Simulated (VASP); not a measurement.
# Ta6AsN8 (a cell with a defect) in VASP: single point with PBE

Aim: the single point of Ta6AsN8 (a cell with a defect) with PBE.

Program: VASP 6.6.1. These are calculated values, not measurements. Logs are shortened: lines on timing, memory, paths and dates and some standing lists are left out, and cuts for length are marked.

## 1. The cell of the first run

The cell holds a defect, 15 atoms: a = 6.245 Å, b = 6.245 Å, c = 6.245 Å, α = 60.00°, β = 60.00°, γ = 60.00°.

## 2. Single point, PBE

Input file INCAR:

```
SYSTEM = Ta6AsN8
ALGO = Normal ; EDIFF = 1E-6
ENCUT = 520 ; GGA = PE
GGA_COMPAT = .FALSE. ; ISIF = 2
ISMEAR = 1 ; LASPH = .TRUE.
LCHARG = .FALSE. ; LREAL = .FALSE.
LWAVE = .FALSE. ; NBANDS = 68
NELM = 120 ; PREC = Accurate
SIGMA = 0.1
```

Input file KPOINTS:

```
k-points
0
G
  4 4 4
  0 0 0
```

Input file POSCAR:

```
Ta6AsN8
1.0
    0.0000000000      4.4157308800      4.4157308800
    4.4157308800      0.0000000000      4.4157308800
    4.4157308800      4.4157308800      0.0000000000
As N Ta
1 8 6
Direct
    0.2428710058      0.2561632560      0.4932694177
   -0.0017105888     -0.0077707408      0.0097808270
   -0.0017091168     -0.0077717599      0.4852659861
    0.0033490492      0.4957067266     -0.0067321811
   -0.0562995134      0.5552850857      0.4932887803
    0.4910834829      0.0079360588     -0.0067337663
    0.5502536423     -0.0511605001      0.4932456391
    0.5068102112      0.5007550415     -0.0232587770
    0.5068085128      0.5007558341      0.5012594880
    0.2694398804      0.7644041477      0.2258636287
    0.2347627218      0.7291490554      0.7608260311
    0.7698834219      0.2642946393      0.2256921962
    0.7346440687      0.2295750188      0.7606735083
    0.7440377571      0.7550037787      0.2292409858
    0.7440605167      0.7549778487      0.7573004540
```

Potentials or basis: VASP PAW PBE potentials, release 64 (As, N, Ta_pv).

The run is started by

```console
$ cat potpaw_PBE.64/As/POTCAR potpaw_PBE.64/N/POTCAR potpaw_PBE.64/Ta_pv/POTCAR > POTCAR
$ mpirun -np 1 vasp_std > vasp.out
```

OUTCAR:

```text
SYSTEM = Ta6AsN8
   EDIFF = 1E-6
   ENCUT = 520
   GGA = PE
   ISIF = 2
   ISMEAR = 1
   LASPH = .TRUE.
   LREAL = .FALSE.
   NELM = 120
   PREC = Accurate

 ion  position               nearest neighbor table
   1  0.243  0.256  0.493-   5 1.87   7 1.92  13 2.80  10 2.80  11 2.87  12 2.87
   2  0.998  0.992  0.010-  10 2.16  12 2.16  14 2.18  11 2.26  13 2.27
   3  0.998  0.992  0.485-  10 2.16  12 2.16  15 2.18  11 2.26  13 2.27
   4  0.003  0.496  0.993-  11 2.05  12 2.05  15 2.19  14 2.19
   5  0.944  0.555  0.493-   1 1.87  15 2.07  14 2.07  13 2.39  10 2.39
   6  0.491  0.008  0.993-  10 2.06  13 2.06  15 2.16  14 2.16
   7  0.550  0.949  0.493-   1 1.92  14 2.05  15 2.05  12 2.38  11 2.38
   8  0.507  0.501  0.977-  13 2.16  11 2.16  15 2.18  12 2.26  10 2.27
   9  0.507  0.501  0.501-  13 2.16  11 2.16  14 2.18  12 2.26  10 2.27
  10  0.269  0.764  0.226-   6 2.06   3 2.16   2 2.16   9 2.27   8 2.27   5 2.39   1 2.80  14 2.95
                            15 2.95  12 3.12  12 3.12  11 3.14  11 3.14  15 3.30  14 3.30
  11  0.235  0.729  0.761-   4 2.05   9 2.16   8 2.16   3 2.26   2 2.26   7 2.38   1 2.87  15 3.00
                            14 3.00  13 3.12  13 3.12  10 3.14  10 3.14  14 3.25  15 3.25
  12  0.770  0.264  0.226-   4 2.05   2 2.16   3 2.16   8 2.26   9 2.26   7 2.38   1 2.87  15 3.00
                            14 3.00  10 3.12  10 3.12  13 3.14  13 3.14  14 3.25  15 3.25
  13  0.735  0.230  0.761-   6 2.06   8 2.16   9 2.16   2 2.27   3 2.27   5 2.39   1 2.80  14 2.95
                            15 2.95  11 3.12  11 3.12  12 3.14  12 3.14  15 3.30  14 3.30
  14  0.744  0.755  0.229-   7 2.05   5 2.07   6 2.16   2 2.18   9 2.18   4 2.19  13 2.95  10 2.95
                            15 2.95  12 3.00  11 3.00  11 3.25  12 3.25  15 3.30  10 3.30  13 3.30
  15  0.744  0.755  0.757-   7 2.05   5 2.07   6 2.16   8 2.18   3 2.18   4 2.19  13 2.95  10 2.95
                            14 2.95  12 3.00  11 3.00  11 3.25  12 3.25  14 3.30  10 3.30  13 3.30

  LATTYP: Found a face centered cubic cell.
 ALAT       =     8.8314617600

  Lattice vectors:

 A1 = (   0.0000000000,   4.4157308800,   4.4157308800)
 A2 = (   4.4157308800,   0.0000000000,   4.4157308800)
 A3 = (   4.4157308800,   4.4157308800,   0.0000000000)

Analysis of symmetry for initial positions (statically):
=====================================================================
 Subroutine PRICEL returns:
 Original cell was already a primitive cell.

 Routine SETGRP: Setting up the symmetry group for a
 face centered cubic supercell.

 Subroutine GETGRP returns: Found  1 space group operations
 (whereof  1 operations were pure point group operations)
 out of a pool of 48 trial point group operations.

The static configuration has the point symmetry C_1 .

Analysis of symmetry for dynamics (positions and initial velocities):
[... 162 lines left out ...]
   GGA     = PE    functional components
   LHFCALC =     F    Hartree Fock is set to
   AEXX    =    0.0000 exact exchange contribution
   IVDW    =     0    specifies the selected vdW correction
   LEPSILON=     F    determine dielectric tensor
   LRPA    =     F    only Hartree local field effects (RPA)
 non-spin polarized calculation
 Methfessel and Paxton  Order N= 1 SIGMA  =   0.10
  energy-cutoff  :      520.00
  volume of cell :      172.20
 maximum number of plane-waves:      4656
 NGX is ok and might be reduce to    48
   NGX = 23   NGY = 23   NGZ = 23

 number of electron     111.0000001 magnetization

 Free energy of the ion-electron system (eV)
  ---------------------------------------------------
  ext. energy  EPLUGINS =         0.00000000
  ---------------------------------------------------
  free energy    TOTEN  =      -150.82359782 eV

  energy without entropy =     -150.82268381  energy(sigma->0) =     -150.82329315

 E-fermi :   7.5538     XC(G=0): -12.4962

 val. band max:        7.5489955275   @ k =   0.2500  -0.2500   0.5000
 cond. band min:       7.5682969021   @ k =  -0.2500   0.5000  -0.2500
 fundamental gap:      0.0193013746
 Fermi energy:         7.5537768507

 k-point     1 :       0.0000    0.0000    0.0000
  band No.  band energies     occupation
      1     -28.6401      2.00000
      2     -28.6303      2.00000
      3     -28.5550      2.00000
      4     -28.4313      2.00000
      5     -28.4249      2.00000
      6     -28.2844      2.00000
[... 1669 lines left out ...]
     66      10.1144      0.00000
     67      10.2530      0.00000

 [... further k-points ...]

 [bands above 67 left out]

------------------------ aborting loop because EDIFF is reached ----------------------------------------

  FORCE on cell =-STRESS in cart. coord.  units (eV):
  Direction    XX          YY          ZZ          XY          YZ          ZX
  --------------------------------------------------------------------------------------
  -------------------------------------------------------------------------------------
  Total        9.5134084      9.5142668      2.8588890     -5.4469546      0.0004845     -0.0003818
  in kB       88.5133820     88.5213684     26.5992930    -50.6788262      0.0045075     -0.0035521
  external PRESSURE =      67.8780145 kB  Pullay stress =       0.0000000 kB

 VOLUME and BASIS-vectors are now :
 -----------------------------------------------------------------------------
  energy-cutoff  :      520.00
  volume of cell :      172.20
      direct lattice vectors                 reciprocal lattice vectors
     0.000000000  4.415730880  4.415730880    -0.113231538  0.113231538  0.113231538
     4.415730880  0.000000000  4.415730880     0.113231538 -0.113231538  0.113231538
     4.415730880  4.415730880  0.000000000     0.113231538  0.113231538 -0.113231538

 POSITION                                       TOTAL-FORCE (eV/Angst)
 -----------------------------------------------------------------------------------
      3.30929      3.25060      2.20360        -0.024666      0.024742      0.000133
      4.42461      4.45137      8.78959        -0.013617     -0.011278      0.033944
      6.52422      6.55099      8.78960         0.011529      0.013709      0.033910
      6.57491      4.40079      2.20370        -0.035992      0.035949     -0.000188
      4.63022      6.34536      6.61912         0.012782     -0.013012      0.000437
      4.42104      6.55449      2.20354         0.040628     -0.040577      0.000262
      6.36786      4.60781      6.61959         0.011558     -0.011772     -0.000624
      6.52423      6.55096      4.44914         0.011569      0.013575     -0.034221
      4.42463      4.45136      4.44913        -0.013593     -0.011377     -0.034079
      4.37276      2.18713      4.56518        -0.002149      0.002167      0.010771
      6.57933      4.39625      4.25638         0.001879     -0.001715     -0.011204
      2.16365      4.39619      4.56665         0.001719     -0.001487      0.011819
      4.37267      6.60292      4.25773        -0.001819      0.001887     -0.011356
      4.34616      4.29774      6.61936        -0.036288     -0.036504      0.000121
      6.67781      6.62961      6.61935         0.036461      0.035693      0.000277
 -----------------------------------------------------------------------------------
    total drift:                               -0.000527      0.000417      0.000086

  FREE ENERGIE OF THE ION-ELECTRON SYSTEM (eV)
  ---------------------------------------------------
  free  energy   TOTEN  =      -150.8235978224 eV

  energy  without entropy=     -150.8226838120  energy(sigma->0) =     -150.82329315
```

OSZICAR:

```text
N       E                     dE             d eps       ncg     rms          rms(c)
DAV:   1     0.108201371909E+04    0.10820E+04   -0.59911E+04  4896   0.168E+03
DAV:   2    -0.811251974245E+02   -0.11631E+04   -0.11222E+04  5552   0.489E+02
DAV:   3    -0.173391474322E+03   -0.92266E+02   -0.89573E+02  5896   0.128E+02
DAV:   4    -0.176304411121E+03   -0.29129E+01   -0.28596E+01  5928   0.217E+01
DAV:   5    -0.176387076185E+03   -0.82665E-01   -0.82312E-01  6072   0.313E+00    0.619E+01
DAV:   6    -0.152387015623E+03    0.24000E+02   -0.16120E+02  6044   0.469E+01    0.267E+01
DAV:   7    -0.151237323293E+03    0.11497E+01   -0.14710E+01  5848   0.139E+01    0.173E+01
DAV:   8    -0.151170307810E+03    0.67015E-01   -0.40428E+00  6096   0.699E+00    0.624E+00
DAV:   9    -0.150863192096E+03    0.30712E+00   -0.49085E-01  5928   0.288E+00    0.133E+00
DAV:  10    -0.150823464408E+03    0.39728E-01   -0.16238E-01  6072   0.161E+00    0.450E-01
DAV:  11    -0.150823791991E+03   -0.32758E-03   -0.18661E-02  5832   0.636E-01    0.310E-01
DAV:  12    -0.150823558297E+03    0.23369E-03   -0.26756E-03  6432   0.229E-01    0.163E-01
DAV:  13    -0.150823598542E+03   -0.40246E-04   -0.75115E-04  6280   0.129E-01    0.559E-02
DAV:  14    -0.150823597978E+03    0.56429E-06   -0.14281E-04  5920   0.539E-02    0.242E-02
DAV:  15    -0.150823598713E+03   -0.73493E-06   -0.33182E-05  5432   0.260E-02    0.134E-02
DAV:  16    -0.150823597822E+03    0.89044E-06   -0.74208E-06  5408   0.123E-02
   1 F= -.15082360E+03 E0= -.15082329E+03  d E =-.914010E-03
```

Wall time 10 min (1 thread of Oxide Virtual Turin-like, shared host); peak memory 0.49 GiB.

Results:

* Free energy: -150.8236 eV
* Pressure: 6.8 GPa
* Largest force: 0.057 eV/Å
* Band gap on the k mesh: zero (an odd number of electrons rules out a gap without spin polarisation)

Forces in eV/Å, atoms in the order of the input:
```
As  -0.025  0.025  0.000
N   -0.014 -0.011  0.034
N    0.012  0.014  0.034
N   -0.036  0.036  0.000
N    0.013 -0.013  0.000
N    0.041 -0.041  0.000
N    0.012 -0.012 -0.001
N    0.012  0.014 -0.034
N   -0.014 -0.011 -0.034
Ta  -0.002  0.002  0.011
Ta   0.002 -0.002 -0.011
Ta   0.002 -0.001  0.012
Ta  -0.002  0.002 -0.011
Ta  -0.036 -0.037  0.000
Ta   0.036  0.036  0.000
```

Caveat: spin-orbit coupling is left out, which moves the levels of the heavy elements; an odd number of electrons without spin polarisation forces a metal; a magnetic or distorted state may lie lower.
